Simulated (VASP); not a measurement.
**PtSe: single point with PBE**

PtSe:

```xyz
2
Lattice="3.7019 0.0000 0.0000 -1.8509 3.2059 0.0000 0.0000 0.0000 3.6128" Properties=species:S:1:pos:R:3 pbc="T T T"
Pt    0.0271    0.0113   -0.0529
Se    1.7981    1.0551    1.8275
```

This cell differs from its parent crystal: atoms moved at random.

- Program: VASP 6.6.1
- Task: single point
- Functional: PBE
- Potentials or basis: VASP PAW PBE potentials, release 64 (Pt, Se)
- Cutoff: 520 eV
- k mesh: 8 × 8 × 7
- Occupations: fermi-dirac, width 0.05 eV
- Spin: no spin polarisation
- Dipole correction: no
- Further INCAR settings: ALGO = Normal; EDIFF = 1e-06; NBANDS = 15

```
Pressure               : -11.3 GPa
Largest force          : 0.262 eV/Å
Band gap on the k mesh : zero (band 8 reaches 6.35 eV, above the bottom of band 9 at 5.53 eV)
```

Forces on the atoms (eV/Å):
```
Pt   0.198  0.080 -0.152
Se  -0.198 -0.080  0.152
```

Stress tensor (GPa, compression positive):
```
 -9.90  -1.05  -0.29
 -1.05  -9.38  -0.13
 -0.29  -0.13 -14.51
```

Levels at points of the mesh, in eV from the Fermi level:
```
           k point  band 6  band 7  band 8  band 9  band 10  band 11
(0.00, 0.00, 0.00)   -1.94   -1.82   -0.12    0.51     0.78     7.30
(0.50, 0.00, 0.00)   -2.04   -1.33   -1.19    1.42     2.83     5.98
(0.00, 0.50, 0.00)   -2.11   -1.26   -1.07    1.14     2.67     6.02
(0.50, 0.50, 0.00)   -2.15   -1.23   -1.06    1.05     2.62     6.04
```

Wall time 2.9 min on 1 thread of Intel Xeon 8259CL, on a shared host, peak memory 0.28 GiB.

Caveat: the cell differs from its parent crystal (atoms moved at random); spin-orbit coupling is left out, which moves the levels of the heavy elements.
